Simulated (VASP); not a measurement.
# BPWSeS (an interface model) in VASP: single point with r2SCAN+rVV10

Aim: the single point of BPWSeS (an interface model) with r2SCAN+rVV10.

Everything below comes from runs of VASP 6.6.1. Logs are shortened: lines on timing, memory, paths and dates and some standing lists are left out, and cuts for length are marked.

### 1 The cell of the first run

The cell holds layers of an interface, 5 atoms: a = 3.218 Å, b = 3.218 Å, c = 21.400 Å, α = 90.00°, β = 90.00°, γ = 120.00°.

### 2 Single point, r2SCAN+rVV10

File POSCAR:

```
BPWSeS
1.0
    3.2175800203      0.0000000000      0.0000000000
   -1.6087900101      2.7865060363      0.0000000000
    0.0000000000      0.0000000000     21.4000000000
S W Se B P
1 1 1 1 1
Direct
    0.6666666667      0.3333333333      0.3378616783
    0.3333333333      0.6666666667      0.4096184032
    0.6666666667      0.3333333333      0.4892460823
    0.3333333333      0.6666666667      0.6673634016
    0.6666666667      0.3333333333      0.6674057617
```

File INCAR.step1:

```
SYSTEM = BPWSeS
PREC = Accurate
ENCUT = 460
ISMEAR = 0
SIGMA = 0.04
LREAL = .False.
LASPH = .True.
NELM = 120
LDIPOL = .True.
IDIPOL = 3
DIPOL = 0.5 0.5 0.514
NBANDS = 25
GGA = PE
ALGO = Normal
EDIFF = 1E-5
LWAVE = .True.
LCHARG = .False.
GGA_COMPAT = .False.
NELMDL = -8
```

File INCAR.step2:

```
SYSTEM = BPWSeS
PREC = Accurate
ENCUT = 460
EDIFF = 1E-6
ISMEAR = 0
SIGMA = 0.04
LREAL = .False.
LASPH = .True.
NELM = 120
ALGO = Normal
ISIF = 2
LWAVE = .False.
LCHARG = .False.
LDIPOL = .True.
IDIPOL = 3
DIPOL = 0.5 0.5 0.514
METAGGA = R2SCAN
LMIXTAU = .True.
LUSE_VDW = .True.
IVDW_NL = 2
BPARAM = 11.95
CPARAM = 0.0093
NBANDS = 25
ISTART = 1
GGA_COMPAT = .False.
```

File KPOINTS:

```
regular mesh
0
Gamma
  12 12 1
  0 0 0
```

Potentials or basis: VASP PAW PBE potentials, release 64 (S, W_sv, Se, B, P).

Launch:

```bash
cat potpaw_PBE.64/S/POTCAR potpaw_PBE.64/W_sv/POTCAR potpaw_PBE.64/Se/POTCAR potpaw_PBE.64/B/POTCAR potpaw_PBE.64/P/POTCAR > POTCAR
cp INCAR.step1 INCAR
mpirun -np 1 vasp_std > vasp.out
cp INCAR.step2 INCAR
mpirun -np 1 vasp_std > vasp.out
```

OUTCAR:

```text
SYSTEM = BPWSeS
   PREC = Accurate
   ENCUT = 460
   EDIFF = 1E-6
   ISMEAR = 0
   LREAL = .False.
   LASPH = .True.
   NELM = 120
   ISIF = 2
   METAGGA = R2SCAN
   IVDW_NL = 2
   BPARAM = 11.95
   ISTART = 1

 ion  position               nearest neighbor table
   1  0.667  0.333  0.338-   2 2.41   2 2.41   2 2.41
   2  0.333  0.667  0.410-   1 2.41   1 2.41   1 2.41   3 2.52   3 2.52   3 2.52
   3  0.667  0.333  0.489-   2 2.52   2 2.52   2 2.52
   4  0.333  0.667  0.667-   5 1.86   5 1.86   5 1.86
   5  0.667  0.333  0.667-   4 1.86   4 1.86   4 1.86

  LATTYP: Found a hexagonal cell.
 ALAT       =     3.2175800203
 C/A-ratio  =     6.6509612395

  Lattice vectors:

 A1 = (   3.2175800203,   0.0000000000,   0.0000000000)
 A2 = (  -1.6087900101,   2.7865060363,   0.0000000000)
 A3 = (   0.0000000000,   0.0000000000,  21.4000000000)

Analysis of symmetry for initial positions (statically):
=====================================================================
 Subroutine PRICEL returns:
 Original cell was already a primitive cell.

 Routine SETGRP: Setting up the symmetry group for a
 hexagonal supercell.

 Subroutine GETGRP returns: Found  6 space group operations
 (whereof  6 operations were pure point group operations)
 out of a pool of 24 trial point group operations.

The static configuration has the point symmetry C_3v.

Analysis of symmetry for dynamics (positions and initial velocities):
=====================================================================
 Subroutine PRICEL returns:
 Original cell was already a primitive cell.

 Routine SETGRP: Setting up the symmetry group for a
 hexagonal supercell.

 Subroutine GETGRP returns: Found  6 space group operations
 (whereof  6 operations were pure point group operations)
 out of a pool of 24 trial point group operations.

The dynamic configuration has the point symmetry C_3v.

 Subroutine INISYM returns: Found  6 space group operations
 (whereof  6 operations are pure point group operations),
 and found     1 'primitive' translations

----------------------------------------------------------------------------------------

                                     Primitive cell

  volume of cell :     191.8683

  direct lattice vectors                    reciprocal lattice vectors
     3.217580020  0.000000000  0.000000000     0.310792581  0.179436180  0.000000000
    -1.608790010  2.786506036  0.000000000     0.000000000  0.358872361  0.000000000
     0.000000000  0.000000000 21.400000000     0.000000000  0.000000000  0.046728972

  length of vectors
     3.217580020  3.217580020 21.400000000     0.358872361  0.358872361  0.046728972

  position of ions in fractional coordinates (direct lattice)
     0.666666667  0.333333333  0.337861678
     0.333333333  0.666666667  0.409618403
     0.666666667  0.333333333  0.489246082
     0.333333333  0.666666667  0.667363402
     0.666666667  0.333333333  0.667405762

  ion indices of the primitive-cell ions
   primitive index   ion index
                 1           1
                 2           2
                 3           3
                 4           4
                 5           5

----------------------------------------------------------------------------------------

 KPOINTS: regular mesh

Automatic generation of k-mesh.
 Grid dimensions read from file:
 generate k-points for:   12   12    1

 Generating k-lattice:

  Cartesian coordinates                     Fractional coordinates (reciprocal lattice)
     0.025899382  0.014953015  0.000000000     0.083333333  0.000000000  0.000000000
     0.000000000  0.029906030  0.000000000     0.000000000  0.083333333  0.000000000
     0.000000000  0.000000000  0.046728972     0.000000000  0.000000000  1.000000000

  Length of vectors
     0.029906030  0.029906030  0.046728972

  Shift w.r.t. Gamma in fractional coordinates (k-lattice)
     0.000000000  0.000000000  0.000000000

 Subroutine IBZKPT returns following result:
 ===========================================

 Found     19 irreducible k-points:

 Following reciprocal coordinates:
            Coordinates               Weight
  0.000000  0.000000  0.000000      1.000000
  0.083333 -0.000000  0.000000      6.000000
  0.166667 -0.000000  0.000000      6.000000
  0.250000 -0.000000  0.000000      6.000000
  0.333333 -0.000000  0.000000      6.000000
  0.416667 -0.000000  0.000000      6.000000
[... 11 lines left out ...]
  0.333333  0.250000  0.000000     12.000000
  0.333333  0.333333  0.000000      2.000000
   k-points           NKPTS =     19   k-points in BZ     NKDIM =     19   number of bands    NBANDS=     25
   number of dos      NEDOS =    301   number of ions     NIONS =      5
   total plane-waves  NPLWV =  86400
   dimension x,y,z NGX =    24 NGY =   24 NGZ =  150
   dimension x,y,z NGXF=    48 NGYF=   48 NGZF=  300
   ions per type =               1   1   1   1   1
   NGX,Y,Z   is equivalent  to a cutoff of  12.40, 12.40, 11.65 a.u.
   NGXF,Y,Z  is equivalent  to a cutoff of  24.80, 24.80, 23.31 a.u.
 SYSTEM =  BPWSeS
   PREC   = accura    normal or accurate (medium, high low for compatibility)
   ISTART =      1    job   : 0-new  1-cont  2-samecut
   ICHARG =      0    charge: 1-file 2-atom 10-const
   ISPIN  =      1    spin polarized calculation?
   LNONCOLLINEAR =      F non collinear calculations
   LSORBIT =      F    spin-orbit coupling
   LASPH  =      T    aspherical Exc in radial PAW
   ENCUT  =  460.0 eV  33.81 Ry    5.81 a.u.   5.63  5.63 37.42*2*pi/ulx,y,z
   NELM   =    120;   NELMIN=  2; NELMDL=  0     # of ELM steps
   EDIFF  = 0.1E-05   stopping-criterion for ELM
   LREAL  =      F    real-space projection
   EDIFFG = 0.1E-04   stopping-criterion for IOM
   NSW    =      0    number of steps for IOM
   IBRION =     -1    ionic relax: 0-MD 1-quasi-New 2-CG
   NFREE  =      0    steps in history (QN), initial steepest desc. (CG)
   ISIF   =      2    stress and relaxation
   ISYM   =      2    0-nonsym 1-usesym 2-fastsym
   POTIM  = 0.5000    time-step for ionic-motion
   TEBEG  =    0.0;   TEEND  =   0.0 temperature during run
   PSTRESS=    0.0 pullay stress
   NELECT =      34.0000    total number of electrons
   NUPDOWN=      -1.0000    fix difference up-down
   EMIN   =  10.00;   EMAX   =-10.00  energy-range for DOS
   EFERMI =   0.00;   METHOD = LEGACY
   ISMEAR =     0;   SIGMA  =   0.04  broadening in eV -4-tet -1-fermi 0-gaus
   EFERMI_NEDOS =   21; number of points for ismear=-14 and -15
   IALGO  =     38    algorithm
   IMIX   =      4    mixing-type and parameters
     AMIX     =   0.40;   BMIX     =  1.00
     AMIX_MAG =   1.60;   BMIX_MAG =  1.00
  volume/ion in A,a.u.               =      38.37       258.96
  Fermi-wavevector in a.u.,A,eV,Ry     =   0.919532  1.737663 11.504253  0.845539
  Thomas-Fermi vector in A             =   2.044736
   LORBIT       =      0    0 simple, 1 ext, 2 COOP (PROOUT), +10 PAW based schemes
   METAGGA = R2SCAN    functional components
   LHFCALC =     F    Hartree Fock is set to
   AEXX    =    0.0000 exact exchange contribution
   IVDW_NL    =     2    kernel type
   BPARAM     =11.9500
   IVDW    =     0    specifies the selected vdW correction
   LEPSILON=     F    determine dielectric tensor
   LRPA    =     F    only Hartree local field effects (RPA)
 non-spin polarized calculation
 Gauss-broadening in eV      SIGMA  =   0.04
  energy-cutoff  :      460.00
  volume of cell :      191.87
 maximum number of plane-waves:      4335
 NGX is ok and might be reduce to    24
   NGX = 11   NGY = 11   NGZ = 75

 number of electron      34.0000004 magnetization

 dipolmoment           0.000000      0.000000     -0.036412 electrons x Angstroem

 Free energy of the ion-electron system (eV)
  ---------------------------------------------------
  ext. energy  EPLUGINS =         0.00000000
  ---------------------------------------------------
  free energy    TOTEN  =       -91.53652398 eV

  energy without entropy =      -91.53652398  energy(sigma->0) =      -91.53652398

 E-fermi :  -0.1299     XC(G=0):  -5.4895

 val. band max:       -0.5354004621   @ k =   0.3333   0.3333   0.0000
 cond. band min:       0.4651657944   @ k =   0.3333   0.3333   0.0000
 fundamental gap:      1.0005662565
 Fermi energy:        -0.1298822134

 k-point     1 :       0.0000    0.0000    0.0000
  band No.  band energies     occupation
      1     -76.4345      2.00000
      2     -40.0455      2.00000
      3     -39.8798      2.00000
      4     -39.8798      2.00000
      5     -16.0848      2.00000
      6     -14.9918      2.00000
[... 17 lines left out ...]
     24       4.3667      0.00000
     25       5.1072      0.00000

 k-point     2 :       0.0833   -0.0000    0.0000
  band No.  band energies     occupation
      1     -76.4334      2.00000
      2     -40.0414      2.00000
      3     -39.9016      2.00000
      4     -39.8849      2.00000
      5     -15.9676      2.00000
      6     -14.8805      2.00000
[... 17 lines left out ...]
     24       4.8198      0.00000
     25       5.3950      0.00000

 k-point     3 :       0.1667   -0.0000    0.0000
  band No.  band energies     occupation
      1     -76.4304      2.00000
      2     -40.0302      2.00000
      3     -39.9606      2.00000
      4     -39.8986      2.00000
      5     -15.6319      2.00000
      6     -14.5510      2.00000
[... 17 lines left out ...]
     24       5.8218      0.00000
     25       6.0277      0.00000

 k-point     4 :       0.2500   -0.0000    0.0000
  band No.  band energies     occupation
      1     -76.4263      2.00000
      2     -40.0403      2.00000
      3     -40.0149      2.00000
      4     -39.9174      2.00000
      5     -15.1276      2.00000
      6     -14.0919      2.00000
[... 17 lines left out ...]
     24       5.1423      0.00000
     25       6.4635      0.00000

 k-point     5 :       0.3333   -0.0000    0.0000
  band No.  band energies     occupation
      1     -76.4222      2.00000
      2     -40.1188      2.00000
      3     -39.9995      2.00000
      4     -39.9360      2.00000
      5     -14.5477      2.00000
      6     -13.8403      2.00000
[... 17 lines left out ...]
     24       5.9108      0.00000
     25       6.5504      0.00000

 k-point     6 :       0.4167   -0.0000    0.0000
  band No.  band energies     occupation
      1     -76.4192      2.00000
      2     -40.1757      2.00000
      3     -39.9882      2.00000
      4     -39.9496      2.00000
      5     -14.0486      2.00000
      6     -13.6484      2.00000
[... 17 lines left out ...]
     24       5.3781      0.00000
     25       6.8096      0.00000
[... 253 lines left out ...]
 k-point    16 :       0.4167    0.1667    0.0000
  band No.  band energies     occupation
      1     -76.4171      2.00000
      2     -40.1706      2.00000
      3     -40.0042      2.00000
      4     -39.9805      2.00000
      5     -13.6925      2.00000
      6     -13.4918      2.00000
[... 17 lines left out ...]
     24       5.3816      0.00000
     25       7.2904      0.00000

 k-point    17 :       0.2500    0.2500    0.0000
  band No.  band energies     occupation
      1     -76.4181      2.00000
      2     -40.1381      2.00000
      3     -40.0148      2.00000
      4     -39.9841      2.00000
      5     -13.8844      2.00000
      6     -13.5570      2.00000
[... 17 lines left out ...]
     24       6.4297      0.00000
     25       6.9352      0.00000

 k-point    18 :       0.3333    0.2500    0.0000
  band No.  band energies     occupation
      1     -76.4166      2.00000
      2     -40.1418      2.00000
      3     -40.0467      2.00000
      4     -39.9785      2.00000
      5     -13.6054      2.00000
      6     -13.4421      2.00000
[... 17 lines left out ...]
     24       6.3399      0.00000
     25       6.4552      0.00000

 k-point    19 :       0.3333    0.3333    0.0000
  band No.  band energies     occupation
      1     -76.4160      2.00000
      2     -40.1166      2.00000
      3     -40.0852      2.00000
      4     -39.9764      2.00000
      5     -13.5042      2.00000
      6     -13.3956      2.00000
[... 17 lines left out ...]
     24       6.0983      0.00000
     25       6.9296      0.00000

------------------------ aborting loop because EDIFF is reached ----------------------------------------

 vacuum level on the upper side and lower side of the slab       (xc-potential included)        -0.325         0.383

  FORCE on cell =-STRESS in cart. coord.  units (eV):
  Direction    XX          YY          ZZ          XY          YZ          ZX
  --------------------------------------------------------------------------------------
  -------------------------------------------------------------------------------------
  Total        0.0160906      0.0160906      0.1707078      0.0000000      0.0000000     -0.0000000
  in kB        0.1343633      0.1343633      1.4254794      0.0000000      0.0000000     -0.0000000
  external PRESSURE =       0.5647353 kB  Pullay stress =       0.0000000 kB

 VOLUME and BASIS-vectors are now :
 -----------------------------------------------------------------------------
  energy-cutoff  :      460.00
  volume of cell :      191.87
      direct lattice vectors                 reciprocal lattice vectors
     3.217580020  0.000000000  0.000000000     0.310792581  0.179436180  0.000000000
    -1.608790010  2.786506036  0.000000000     0.000000000  0.358872361  0.000000000
     0.000000000  0.000000000 21.400000000     0.000000000  0.000000000  0.046728972

 POSITION                                       TOTAL-FORCE (eV/Angst)
 -----------------------------------------------------------------------------------
      1.60879      0.92884      7.23024        -0.000000      0.000000     -0.035710
     -0.00000      1.85767      8.76583        -0.000000      0.000000     -0.054585
      1.60879      0.92884     10.46987        -0.000000      0.000000      0.088138
     -0.00000      1.85767     14.28158        -0.000000     -0.000000      0.000057
      1.60879      0.92884     14.28248         0.000000     -0.000000      0.002100
 -----------------------------------------------------------------------------------
    total drift:                               -0.000001      0.000001      0.000793

  FREE ENERGIE OF THE ION-ELECTRON SYSTEM (eV)
  ---------------------------------------------------
  free  energy   TOTEN  =       -91.5365239805 eV

  energy  without entropy=      -91.5365239805  energy(sigma->0) =      -91.53652398

 vacuum level on the upper side and lower side of the slab         4.734         5.462
```

Wall time 15 min (1 thread of Intel Xeon 8259CL, shared host); peak memory 0.68 GiB.

Results:

```yaml
Free_energy: -91.5365 eV
Largest_force: 0.088 eV/Å
Band_gap_on_the_k_mesh: 1.00 eV
```

Forces in eV/Å, atoms in the order of the input:
```
S    0.000  0.000 -0.036
W    0.000  0.000 -0.055
Se   0.000  0.000  0.088
B    0.000  0.000  0.000
P    0.000  0.000  0.002
```

Caveat: the PAW data sets were made with another functional, which shifts forces and pressure a little; spin-orbit coupling is left out, which moves the levels of the heavy elements.
